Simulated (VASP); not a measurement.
# TiAl (C2) in VASP: single point with PBE

Aim: the single point of TiAl with PBE.

All numbers are computed with VASP 6.6.1; they aren't measurements. Logs are shortened: lines on timing, memory, paths and dates and some standing lists are left out, and cuts for length are marked.

### Step 1. The cell of the first run

It takes space group C2 (No. 5, monoclinic). Conventional cell: a = 2.963 Å, b = 5.112 Å, c = 4.687 Å, α = 90.00°, β = 92.60°, γ = 90.00°. Ti (site symmetry 2) has 6 Al at 2.78 to 3.02 Å and 6 Ti at 2.95 to 2.96 Å within 3.7 Å. Within 3.7 Å of Al (site symmetry 2) lie 6 Ti at 2.78 to 3.02 Å and 6 Al at 2.95 to 2.96 Å.

### Step 2. Single point, PBE (strained and its atoms moved)

The input, INCAR:

```
SYSTEM = TiAl
ALGO     = Normal         ! electronic algorithm
EDIFF    = 1E-6           ! SCF threshold, eV
ENCUT    = 500            ! plane-wave cutoff, eV
GGA      = PE             ! functional
GGA_COMPAT= .False.      
ISIF     = 2              ! what is computed and relaxed
ISMEAR   = 0              ! smearing method
LASPH    = .True.         ! aspherical terms in the spheres
LCHARG   = .True.         ! write CHGCAR
LELF     = .True.         ! ELF
LREAL    = .False.        ! projectors in reciprocal space
LVHAR    = .True.       
LWAVE    = .False.        ! write WAVECAR
NBANDS   = 14             ! bands
NELM     = 120            ! most SCF steps
PREC     = Accurate       ! precision mode
SIGMA    = 0.1            ! smearing width, eV
```

The input, KPOINTS:

```
k-points
0
Gamma
  14 14 8
  0 0 0
```

The input, POSCAR:

```
TiAl
1.0
    2.9542549688      0.0046736374     -0.0331168788
   -1.4730799956      2.5607913028     -0.0331039993
   -0.0540318586     -0.0935616600      4.6862228644
Ti Al
1 1
Direct
    0.0201359423     -0.0201359423      0.0000000000
    0.3131973910      0.6868026090      0.5000000000
```

Potentials or basis: VASP PAW PBE potentials, release 64 (Ti_sv, Al).

Command:

```sh
> cat potpaw_PBE.64/Ti_sv/POTCAR potpaw_PBE.64/Al/POTCAR > POTCAR
> mpirun -np 1 vasp_std > vasp.out
```

OUTCAR:

```text
SYSTEM = TiAl
   EDIFF = 1E-6
   ENCUT = 500
   GGA = PE
   ISIF = 2
   ISMEAR = 0
   LASPH = .True.
   LREAL = .False.
   NELM = 120
   PREC = Accurate

 ion  position               nearest neighbor table
   1  0.020  0.980  0.000-   2 2.78   2 2.78   2 2.91   2 2.91   2 3.02   2 3.02
   2  0.313  0.687  0.500-   1 2.78   1 2.78   1 2.91   1 2.91   1 3.02   1 3.02

  LATTYP: Found a base centered monoclinic cell.
 ALAT       =     2.9630853625
 B/A-ratio  =     1.7253108694
 C/A-ratio  =     1.5819551612
 COS(beta)  =    -0.0453861955

  Lattice vectors:

 A1 = (   2.9542549688,   0.0046736374,  -0.0331168788)
 A2 = (  -1.4730799956,   2.5607913028,  -0.0331039993)
 A3 = (  -0.0540318586,  -0.0935616600,   4.6862228644)

Analysis of symmetry for initial positions (statically):
=====================================================================
 Subroutine PRICEL returns:
 Original cell was already a primitive cell.

 Routine SETGRP: Setting up the symmetry group for a
 base centered monoclinic supercell.

 Subroutine GETGRP returns: Found  2 space group operations
 (whereof  2 operations were pure point group operations)
 out of a pool of  4 trial point group operations.

The static configuration has the point symmetry C_2 .

Analysis of symmetry for dynamics (positions and initial velocities):
=====================================================================
 Subroutine PRICEL returns:
 Original cell was already a primitive cell.

 Routine SETGRP: Setting up the symmetry group for a
 base centered monoclinic supercell.

 Subroutine GETGRP returns: Found  2 space group operations
 (whereof  2 operations were pure point group operations)
 out of a pool of  4 trial point group operations.

The dynamic configuration has the point symmetry C_2 .

 Subroutine INISYM returns: Found  2 space group operations
 (whereof  2 operations are pure point group operations),
 and found     1 'primitive' translations

----------------------------------------------------------------------------------------

                                     Primitive cell

  volume of cell :      35.4663

  direct lattice vectors                    reciprocal lattice vectors
     2.954254969  0.004673637 -0.033116879     0.338274113  0.194690844  0.007787333
    -1.473079996  2.560791303 -0.033103999    -0.000530171  0.390299972  0.007786328
    -0.054031859 -0.093561660  4.686222864     0.002386790  0.004132975  0.213501509

  length of vectors
     2.954444278  2.954439481  4.687468182     0.390377436  0.390377991  0.213554846

  position of ions in fractional coordinates (direct lattice)
     0.020135942  0.979864058  0.000000000
     0.313197391  0.686802609  0.500000000

[... 91 lines left out ...]
   ISMEAR =     0;   SIGMA  =   0.10  broadening in eV -4-tet -1-fermi 0-gaus
   EFERMI_NEDOS =   21; number of points for ismear=-14 and -15
   IALGO  =     38    algorithm
   IMIX   =      4    mixing-type and parameters
     AMIX     =   0.40;   BMIX     =  1.00
     AMIX_MAG =   1.60;   BMIX_MAG =  1.00
  volume/ion in A,a.u.               =      17.73       119.67
  Fermi-wavevector in a.u.,A,eV,Ry     =   1.228853  2.322195 20.545872  1.510079
  Thomas-Fermi vector in A             =   2.363762
   LORBIT       =      0    0 simple, 1 ext, 2 COOP (PROOUT), +10 PAW based schemes
   GGA     = PE    functional components
   LHFCALC =     F    Hartree Fock is set to
   AEXX    =    0.0000 exact exchange contribution
   IVDW    =     0    specifies the selected vdW correction
   LEPSILON=     F    determine dielectric tensor
   LRPA    =     F    only Hartree local field effects (RPA)
 non-spin polarized calculation
 Gauss-broadening in eV      SIGMA  =   0.10
  energy-cutoff  :      500.00
  volume of cell :       35.47
 maximum number of plane-waves:       920
 NGX is ok and might be reduce to    24

 number of electron      14.9999999 magnetization

 Free energy of the ion-electron system (eV)
  ---------------------------------------------------
  ext. energy  EPLUGINS =         0.00000000
  ---------------------------------------------------
  free energy    TOTEN  =       -11.99622020 eV

  energy without entropy =      -11.98238894  energy(sigma->0) =      -11.98930457

 E-fermi :   7.2227     XC(G=0): -10.6686

 val. band max:        7.2215115219   @ k =   0.3571   0.2143   0.5000
 cond. band min:       7.2238268812   @ k =  -0.2143   0.2857   0.3750
 fundamental gap:      0.0023153593
 Fermi energy:         7.2226944275

 k-point     1 :       0.0000    0.0000    0.0000
  band No.  band energies     occupation
      1     -49.4517      2.00000
      2     -25.7589      2.00000
      3     -25.4394      2.00000
      4     -25.4180      2.00000
      5      -1.3532      2.00000
      6       5.1241      2.00000
      7       5.6523      2.00000
      8       8.3727      0.00000
      9       8.4344      0.00000
     10       9.6657      0.00000
     11       9.7305      0.00000
     12      11.1089      0.00000
     13      19.1744      0.00000
     14      19.3629      0.00000
[... 377 lines left out ...]
      1     -49.3953      2.00000
      2     -25.7726      2.00000
      3     -25.7004      2.00000
      4     -25.5434      2.00000
      5       1.8063      2.00000
      6       6.0303      2.00000
      7       6.3775      2.00000
      8       6.9841      1.99926
      9       8.6185      0.00000
     10       9.5723      0.00000
     11      11.0185      0.00000
     12      11.2607      0.00000
     13      12.0975      0.00000
     14      12.9459      0.00000

 [... further k-points ...]

------------------------ aborting loop because EDIFF is reached ----------------------------------------

  FORCE on cell =-STRESS in cart. coord.  units (eV):
  Direction    XX          YY          ZZ          XY          YZ          ZX
  --------------------------------------------------------------------------------------
  -------------------------------------------------------------------------------------
  Total       -0.9881216     -1.5829908     -0.7435214     -0.5151785      0.3719438      0.2147456
  in kB      -44.6379986    -71.5109791    -33.5882806    -23.2729844     16.8024118      9.7010451
  external PRESSURE =     -49.9124194 kB  Pullay stress =       0.0000000 kB

 VOLUME and BASIS-vectors are now :
 -----------------------------------------------------------------------------
  energy-cutoff  :      500.00
  volume of cell :       35.47
      direct lattice vectors                 reciprocal lattice vectors
     2.954254969  0.004673637 -0.033116879     0.338274113  0.194690844  0.007787333
    -1.473079996  2.560791303 -0.033103999    -0.000530171  0.390299972  0.007786328
    -0.054031859 -0.093561660  4.686222864     0.002386790  0.004132975  0.213501509

 POSITION                                       TOTAL-FORCE (eV/Angst)
 -----------------------------------------------------------------------------------
     -1.38393      2.50932     -0.03310        -0.385383      0.222501      0.000001
     -0.11347      1.71344      2.31000         0.385383     -0.222501     -0.000001
 -----------------------------------------------------------------------------------
    total drift:                                0.000112     -0.000069     -0.000018

  FREE ENERGIE OF THE ION-ELECTRON SYSTEM (eV)
  ---------------------------------------------------
  free  energy   TOTEN  =       -11.9962202021 eV

  energy  without entropy=      -11.9823889359  energy(sigma->0) =      -11.98930457
```

OSZICAR:

```text
N       E                     dE             d eps       ncg     rms          rms(c)
DAV:   1     0.932561562502E+02    0.93256E+02   -0.66279E+03 12024   0.105E+03
DAV:   2    -0.741978708169E+01   -0.10068E+03   -0.96685E+02 12396   0.295E+02
DAV:   3    -0.134868261878E+02   -0.60670E+01   -0.59384E+01 19014   0.654E+01
DAV:   4    -0.136618837104E+02   -0.17506E+00   -0.17480E+00 13210   0.103E+01
DAV:   5    -0.136695982082E+02   -0.77145E-02   -0.77139E-02 18384   0.202E+00    0.889E+00
DAV:   6    -0.123452447464E+02    0.13244E+01   -0.70146E+00 13658   0.309E+01    0.398E+00
DAV:   7    -0.120299394044E+02    0.31531E+00   -0.95263E-01 13156   0.110E+01    0.182E+00
DAV:   8    -0.120069804960E+02    0.22959E-01   -0.21220E-01 13230   0.526E+00    0.100E+00
DAV:   9    -0.120021095633E+02    0.48709E-02   -0.91849E-02 12774   0.411E+00    0.554E-01
DAV:  10    -0.119962051262E+02    0.59044E-02   -0.12688E-02 13002   0.143E+00    0.779E-02
DAV:  11    -0.119962360481E+02   -0.30922E-04   -0.14895E-03 16472   0.373E-01    0.657E-02
DAV:  12    -0.119962287226E+02    0.73255E-05   -0.64459E-05 12846   0.789E-02    0.355E-02
DAV:  13    -0.119962217921E+02    0.69304E-05   -0.84205E-06 14682   0.330E-02    0.155E-02
DAV:  14    -0.119962202279E+02    0.15642E-05   -0.35939E-06 13062   0.194E-02    0.221E-03
DAV:  15    -0.119962202021E+02    0.25818E-07   -0.10856E-07  6366   0.317E-03
   1 F= -.11996220E+02 E0= -.11989305E+02  d E =-.138313E-01
```

stdout:

```text
POSCAR found type information on POSCAR TiAl
 POSCAR found :  2 types and       2 ions
 scaLAPACK will be used
 LDA part: xc-table for (Slater+PW92), standard interpolation
 POSCAR, INCAR and KPOINTS ok, starting setup
 FFT: planning ... GRIDC
 FFT: planning ... GRID_SOFT
 FFT: planning ... GRID
 WAVECAR not read
 entering main loop
```

It took 4.8 min on 1 thread of Intel Xeon 8259CL, shared host; peak memory 0.32 GiB.

Results:

```
Free energy            : -11.9962 eV
Pressure               : -5.0 GPa
Largest force          : 0.445 eV/Å
Band gap on the k mesh : zero (an odd number of electrons rules out a gap without spin polarisation)
```

Forces in eV/Å, atoms in the order of the input:
```
Ti  -0.385  0.223  0.000
Al   0.385 -0.223  0.000
```

Stress tensor (GPa, compression positive):
```
-4.46 -2.33  0.97
-2.33 -7.15  1.68
 0.97  1.68 -3.36
```

Levels at points of the mesh, in eV from the Fermi level:
| k point | band 6 | band 7 | band 8 | band 9 | band 10 | band 11 |
| --- | --- | --- | --- | --- | --- | --- |
| (0.00, 0.00, 0.00) | -2.10 | -1.57 | 1.15 | 1.21 | 2.44 | 2.51 |
| (0.50, 0.00, 0.00) | -2.85 | -1.31 | -0.81 | 1.88 | 3.53 | 3.74 |
| (0.50, 0.50, 0.00) | -2.85 | -1.47 | -0.85 | 1.90 | 3.54 | 3.74 |
| (0.00, 0.00, 0.50) | -5.06 | -0.27 | 1.16 | 1.23 | 2.36 | 2.43 |
| (0.50, 0.00, 0.50) | -2.31 | -1.74 | 0.46 | 0.90 | 1.67 | 2.88 |
| (0.50, 0.50, 0.50) | -2.32 | -1.57 | 0.25 | 0.91 | 1.70 | 2.98 |

Caveat: the cell differs from its parent crystal (strained and its atoms moved); the cell stands under tension.
